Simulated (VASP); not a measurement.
Crystal: Yb.

```
CELL_PARAMETERS angstrom
0.00000 2.61128 2.61128
2.61128 0.00000 2.61128
2.61128 2.61128 0.00000
ATOMIC_POSITIONS crystal
Yb 0.00000 0.00000 0.00000
```

Base run:

```yaml
Program: VASP 6.6.1
Functional: LDA
Potentials_or_basis: VASP PAW PBE potentials, release 64 (Yb)
Cutoff: 520 eV
k_mesh: 13 × 13 × 13
Occupations: fermi-dirac, width 0.05 eV
Spin: no spin polarisation
```

Its results: pressure -3.5 GPa.

**Question.** After a change of settings the same cell gave: pressure -0.5 GPa. Which change was it?
A. further incar settings from ALGO = Normal; EDIFF = 1e-08; NBANDS = 18 to ALGO = Normal; EDIFF = 1e-06; NBANDS = 18
B. functional from LDA to r2SCAN
C. functional from LDA to PBEsol; further incar settings from ALGO = Normal; EDIFF = 1e-08; NBANDS = 18 to ALGO = Normal; EDIFF = 1e-07; NBANDS = 18

**Answer.** B.

Caveats: the PAW data sets were made with another functional, which shifts forces and pressure a little; the cell stands under tension (at least some runs).

Time and hardware: 4 timed runs behind this took 52 s to 6.4 min of wall time each, on one MPI rank of Intel Xeon Platinum 8488C (Sapphire Rapids). For example: LDA single point, 52 s; PBEsol single point, 2.2 min. This isn't a like-for-like benchmark. The hosts were shared with other jobs.
